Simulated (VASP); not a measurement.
# SnSO in VASP: relaxation of cell and atoms with PBEsol

Aim: the relaxation of cell and atoms of SnSO with PBEsol.

Program: VASP 6.6.1. These are calculated values, not measurements. Logs are shortened: lines on timing, memory, paths and dates and some standing lists are left out, and cuts for length are marked.

**1. The cell of the first run**

The cell holds a slab with vacuum, 3 atoms: a = 3.361 Å, b = 3.361 Å, c = 29.507 Å, α = 90.00°, β = 90.00°, γ = 120.00°.

**2. Relaxation of cell and atoms, PBEsol**

Input file INCAR:

```
SYSTEM = SnSO
  ALGO = Normal
  AMIX = 0.1
  AMIX_MAG = 0.4
  BMIX = 1E-4
  BMIX_MAG = 1E-4
  DIPOL = 0.5 0.5 0.305
  EDIFF = 1E-7
  EDIFFG = -0.005
  ENCUT = 800
  GGA = PS
  GGA_COMPAT = .False.
  IBRION = 2
  IDIPOL = 3
  ISIF = 3
  ISMEAR = -1
  KPAR = 4
  LASPH = .True.
  LCHARG = .False.
  LDIPOL = .True.
  LREAL = .False.
  LWAVE = .False.
  NELM = 300
  NELMDL = -8
  NELMIN = 4
  NSW = 80
  PREC = Accurate
  SIGMA = 0.02
```

Input file KPOINTS:

```
k-points
0
Gamma
  12 12 1
  0 0 0
```

Input file POSCAR:

```
SnSO
1.0
    3.3606340643      0.0000000000      0.0000000000
   -1.6803170322      2.9103944725      0.0000000000
    0.0000000000      0.0000000000     29.5065667984
Sn O S
1 1 1
Direct
    0.3333333333      0.6666666667      0.3118129450
    0.6666666667      0.3333333333      0.3493563419
    0.6666666667      0.3333333333      0.2538812571
```

Potentials or basis: VASP PAW PBE potentials, release 64 (Sn_d, O, S).

Run with:

```console
$ cat potpaw_PBE.64/Sn_d/POTCAR potpaw_PBE.64/O/POTCAR potpaw_PBE.64/S/POTCAR > POTCAR
$ mpirun -np 4 vasp_std > vasp.out
```

OUTCAR:

```text
SYSTEM = SnSO
   AMIX = 0.1
   AMIX_MAG = 0.4
   EDIFF = 1E-7
   EDIFFG = -0.005
   ENCUT = 800
   GGA = PS
   IBRION = 2
   ISIF = 3
   ISMEAR = -1
   LASPH = .True.
   LREAL = .False.
   NELM = 300
   NELMDL = -8
   NELMIN = 4
   NSW = 80
   PREC = Accurate

 ion  position               nearest neighbor table
   1  0.333  0.667  0.312-   2 2.23   2 2.23   2 2.23   3 2.59   3 2.59   3 2.59
   2  0.667  0.333  0.349-   1 2.23   1 2.23   1 2.23
   3  0.667  0.333  0.254-   1 2.59   1 2.59   1 2.59

  LATTYP: Found a hexagonal cell.
 ALAT       =     3.3606340643
 C/A-ratio  =     8.7800594274

  Lattice vectors:

 A1 = (   3.3606340643,   0.0000000000,   0.0000000000)
 A2 = (  -1.6803170322,   2.9103944725,   0.0000000000)
 A3 = (   0.0000000000,   0.0000000000,  29.5065667984)

Analysis of symmetry for initial positions (statically):
=====================================================================
 Subroutine PRICEL returns:
 Original cell was already a primitive cell.

 Routine SETGRP: Setting up the symmetry group for a
 hexagonal supercell.

 Subroutine GETGRP returns: Found  6 space group operations
 (whereof  6 operations were pure point group operations)
 out of a pool of 24 trial point group operations.

The static configuration has the point symmetry C_3v.

Analysis of symmetry for dynamics (positions and initial velocities):
=====================================================================
 Subroutine PRICEL returns:
 Original cell was already a primitive cell.

 Routine SETGRP: Setting up the symmetry group for a
 hexagonal supercell.

 Subroutine GETGRP returns: Found  6 space group operations
 (whereof  6 operations were pure point group operations)
 out of a pool of 24 trial point group operations.

The dynamic configuration has the point symmetry C_3v.

 Subroutine INISYM returns: Found  6 space group operations
 (whereof  6 operations are pure point group operations),
 and found     1 'primitive' translations

----------------------------------------------------------------------------------------

                                     Primitive cell

  volume of cell :     288.5970

  direct lattice vectors                    reciprocal lattice vectors
     3.360634064  0.000000000  0.000000000     0.297562895  0.171798017  0.000000000
    -1.680317032  2.910394473  0.000000000     0.000000000  0.343596035  0.000000000
     0.000000000  0.000000000 29.506566798     0.000000000  0.000000000  0.033890761

  length of vectors
     3.360634064  3.360634064 29.506566798     0.343596035  0.343596035  0.033890761

  position of ions in fractional coordinates (direct lattice)
     0.333333333  0.666666667  0.311812945
     0.666666667  0.333333333  0.349356342
     0.666666667  0.333333333  0.253881257

  ion indices of the primitive-cell ions
   primitive index   ion index
                 1           1
                 2           2
                 3           3

----------------------------------------------------------------------------------------

 KPOINTS: k-points

Automatic generation of k-mesh.
 Grid dimensions read from file:
 generate k-points for:   12   12    1

 Generating k-lattice:

  Cartesian coordinates                     Fractional coordinates (reciprocal lattice)
     0.024796908  0.014316501  0.000000000     0.083333333  0.000000000  0.000000000
     0.000000000  0.028633003  0.000000000     0.000000000  0.083333333  0.000000000
     0.000000000  0.000000000  0.033890761     0.000000000  0.000000000  1.000000000

  Length of vectors
     0.028633003  0.028633003  0.033890761

  Shift w.r.t. Gamma in fractional coordinates (k-lattice)
     0.000000000  0.000000000  0.000000000

 Subroutine IBZKPT returns following result:
 ===========================================

 Found     19 irreducible k-points:

 Following reciprocal coordinates:
            Coordinates               Weight
  0.000000  0.000000  0.000000      1.000000
  0.083333 -0.000000  0.000000      6.000000
  0.166667 -0.000000  0.000000      6.000000
  0.250000  0.000000  0.000000      6.000000
  0.333333 -0.000000  0.000000      6.000000
  0.416667 -0.000000  0.000000      6.000000
[... 11 lines left out ...]
  0.333333  0.250000  0.000000     12.000000
  0.333333  0.333333  0.000000      2.000000
   k-points           NKPTS =     19   k-points in BZ     NKDIM =     19   number of bands    NBANDS=     17
   number of dos      NEDOS =    301   number of ions     NIONS =      3
   total plane-waves  NPLWV = 286720
   dimension x,y,z NGX =    32 NGY =   32 NGZ =  280
   dimension x,y,z NGXF=    64 NGYF=   64 NGZF=  560
   ions per type =               1   1   1
   NGX,Y,Z   is equivalent  to a cutoff of  15.83, 15.83, 15.78 a.u.
   NGXF,Y,Z  is equivalent  to a cutoff of  31.66, 31.66, 31.55 a.u.
 SYSTEM =  SnSO
   PREC   = accura    normal or accurate (medium, high low for compatibility)
   ISTART =      0    job   : 0-new  1-cont  2-samecut
   ICHARG =      2    charge: 1-file 2-atom 10-const
   ISPIN  =      1    spin polarized calculation?
   LNONCOLLINEAR =      F non collinear calculations
   LSORBIT =      F    spin-orbit coupling
   LASPH  =      T    aspherical Exc in radial PAW
   ENCUT  =  800.0 eV  58.80 Ry    7.67 a.u.   7.75  7.75 68.05*2*pi/ulx,y,z
   NELM   =    300;   NELMIN=  4; NELMDL= -8     # of ELM steps
   EDIFF  = 0.1E-06   stopping-criterion for ELM
   LREAL  =      F    real-space projection
   EDIFFG = -.5E-02   stopping-criterion for IOM
   NSW    =     80    number of steps for IOM
   IBRION =      2    ionic relax: 0-MD 1-quasi-New 2-CG
   NFREE  =      1    steps in history (QN), initial steepest desc. (CG)
   ISIF   =      3    stress and relaxation
   ISYM   =      2    0-nonsym 1-usesym 2-fastsym
   POTIM  = 0.5000    time-step for ionic-motion
   TEBEG  =    0.0;   TEEND  =   0.0 temperature during run
   PSTRESS=    0.0 pullay stress
   NELECT =      26.0000    total number of electrons
   NUPDOWN=      -1.0000    fix difference up-down
   EMIN   =  10.00;   EMAX   =-10.00  energy-range for DOS
   EFERMI =   0.00;   METHOD = LEGACY
   ISMEAR =    -1;   SIGMA  =   0.02  broadening in eV -4-tet -1-fermi 0-gaus
   EFERMI_NEDOS =   21; number of points for ismear=-14 and -15
   IALGO  =     38    algorithm
   IMIX   =      4    mixing-type and parameters
     AMIX     =   0.10;   BMIX     =  0.00
     AMIX_MAG =   0.40;   BMIX_MAG =  0.00
  volume/ion in A,a.u.               =      96.20       649.18
  Fermi-wavevector in a.u.,A,eV,Ry     =   0.733897  1.386865  7.328172  0.538605
  Thomas-Fermi vector in A             =   1.826718
   LORBIT       =      0    0 simple, 1 ext, 2 COOP (PROOUT), +10 PAW based schemes
   GGA     = PS    functional components
   LHFCALC =     F    Hartree Fock is set to
   AEXX    =    0.0000 exact exchange contribution
   IVDW    =     0    specifies the selected vdW correction
   LEPSILON=     F    determine dielectric tensor
   LRPA    =     F    only Hartree local field effects (RPA)
 conjugate gradient relaxation of ions
 non-spin polarized calculation
  energy-cutoff  :      800.00
  volume of cell :      288.60
 maximum number of plane-waves:     14874
 NGX is ok and might be reduce to    32
   NGX = 15   NGY = 15   NGZ =137

--------------------------------------- Ionic step        1  -------------------------------------------

 number of electron      26.0000003 magnetization

 dipolmoment           0.000000      0.000000      0.037602 electrons x Angstroem

 Free energy of the ion-electron system (eV)
  ---------------------------------------------------
  ext. energy  EPLUGINS =         0.00000000
  ---------------------------------------------------
  free energy    TOTEN  =       -15.28066263 eV

  energy without entropy =      -15.27870248  energy(sigma->0) =      -15.27968256

------------------------ aborting loop because EDIFF is reached ----------------------------------------

  FORCE on cell =-STRESS in cart. coord.  units (eV):
  Direction    XX          YY          ZZ          XY          YZ          ZX
  --------------------------------------------------------------------------------------
  -------------------------------------------------------------------------------------
  Total       -1.2900540     -1.2900540     -0.7004155      0.0000000      0.0000000     -0.0000000
  in kB       -7.1618744     -7.1618744     -3.8884324      0.0000000      0.0000000     -0.0000000
  external PRESSURE =      -6.0707271 kB  Pullay stress =       0.0000000 kB
[... 92 lines left out ...]
  FREE ENERGIE OF THE ION-ELECTRON SYSTEM (eV)
  ---------------------------------------------------
  free  energy   TOTEN  =       -15.2998048717 eV

  energy  without entropy=      -15.2978840502  energy(sigma->0) =      -15.29884446

 dipolmoment           0.000000     -0.000000      0.034377 electrons x Angstroem

[... ionic steps 4 to 10 ...]

--------------------------------------- Ionic step       11  -------------------------------------------

 number of electron      26.0000001 magnetization

------------------------ aborting loop because EDIFF is reached ----------------------------------------
[... 69 lines left out ...]
--------------------------------------- Ionic step       13  -------------------------------------------

 number of electron      26.0000001 magnetization

 dipolmoment          -0.000000     -0.000000      0.033727 electrons x Angstroem

 Free energy of the ion-electron system (eV)
  ---------------------------------------------------
  ext. energy  EPLUGINS =         0.00000000
  ---------------------------------------------------
  free energy    TOTEN  =       -15.30060469 eV

  energy without entropy =      -15.29838695  energy(sigma->0) =      -15.29949582

 E-fermi :  -3.8343     XC(G=0):  -2.2502

 val. band max:       -3.8499233286   @ k =   0.0833  -0.0000   0.0000
 cond. band min:      -3.8325960732   @ k =   0.0833  -0.0000   0.0000
 fundamental gap:      0.0173272554
 Fermi energy:        -3.8343304123

 k-point     1 :       0.0000    0.0000    0.0000
  band No.  band energies     occupation
      1     -25.8099      2.00000
      2     -25.8099      2.00000
      3     -25.7615      2.00000
      4     -25.6314      2.00000
      5     -25.6314      2.00000
      6     -22.7337      2.00000
[... 359 lines left out ...]
      6     -21.4636      2.00000
[... 9 lines left out ...]
     16       2.8421      0.00000
     17       3.3923      0.00000

------------------------ aborting loop because EDIFF is reached ----------------------------------------

 vacuum level on the upper side and lower side of the slab       (xc-potential included)         0.284        -0.347

  FORCE on cell =-STRESS in cart. coord.  units (eV):
  Direction    XX          YY          ZZ          XY          YZ          ZX
  --------------------------------------------------------------------------------------
  -------------------------------------------------------------------------------------
  Total       -0.0002137     -0.0002137     -0.0121376      0.0000000      0.0000000      0.0000000
  in kB       -0.0012231     -0.0012231     -0.0694844      0.0000000      0.0000000      0.0000000
  external PRESSURE =      -0.0239769 kB  Pullay stress =       0.0000000 kB
[... 18 lines left out ...]
  FREE ENERGIE OF THE ION-ELECTRON SYSTEM (eV)
  ---------------------------------------------------
  free  energy   TOTEN  =       -15.3006046894 eV

  energy  without entropy=      -15.2983869472  energy(sigma->0) =      -15.29949582

 reached required accuracy - stopping structural energy minimisation

 vacuum level on the upper side and lower side of the slab         2.575         1.934
```

Run time: 13 min. Hardware: 4 MPI ranks of Intel Xeon Platinum 8259CL at 2.50GHz (Skylake/Cascade Lake), shared host; peak memory 0.81 GiB.

Results:

```
Free energy                           : -15.3006 eV
Relaxed cell                          : a = 3.316 Å, b = 3.316 Å, c = 29.386 Å, α = 90.00°, β = 90.00°, γ = 120.00°
Space group after relaxing (to 0.1 Å) : P3m1 (No. 156)
Energy gained by relaxing             : 6.6 meV/atom
Ionic steps                           : 13
Band gap on the k mesh                : zero (bands 13 and 14 overlap by 0.09 eV)
```

Forces in eV/Å, atoms in the order of the input:
```
Sn   0.000  0.000 -0.002
O    0.000  0.000  0.001
S    0.000  0.000  0.001
```

The path:
```tsv
step	energy change (eV)	largest force (eV/Å)	pressure (GPa)	volume (Å³)
1	0.0000	0.2586	-0.61	288.60
2	-0.0058	0.4092	0.57	273.63
3	-0.0191	0.1036	0.00	280.25
4	-0.0199	0.0297	-0.01	279.87
5	-0.0199	0.0207	0.00	279.95
6	-0.0199	0.0074	0.01	279.89
7	-0.0199	0.0059	0.00	279.87
8	-0.0199	0.0106	0.01	279.83
9	-0.0199	0.0058	0.00	279.86
10	-0.0199	0.0062	0.00	279.86
11	-0.0199	0.0029	-0.01	279.88
12	-0.0199	0.0028	-0.01	279.89
13	-0.0199	0.0022	0.00	279.87
```

Final structure:
```
Sn O S
1.0
     3.31622    0.00000    0.00000
    -1.65811    2.87193    0.00000
     0.00000    0.00000   29.38574
Sn O S
1 1 1
Direct
  0.33333 0.66667 0.31193
  0.66667 0.33333 0.34919
  0.66667 0.33333 0.25393
```

Caveat: the relaxation moved the vacuum too, so the length across it says nothing of the material; the PAW data sets were made with another functional, which shifts forces and pressure a little; spin-orbit coupling is left out, which moves the levels of the heavy elements.
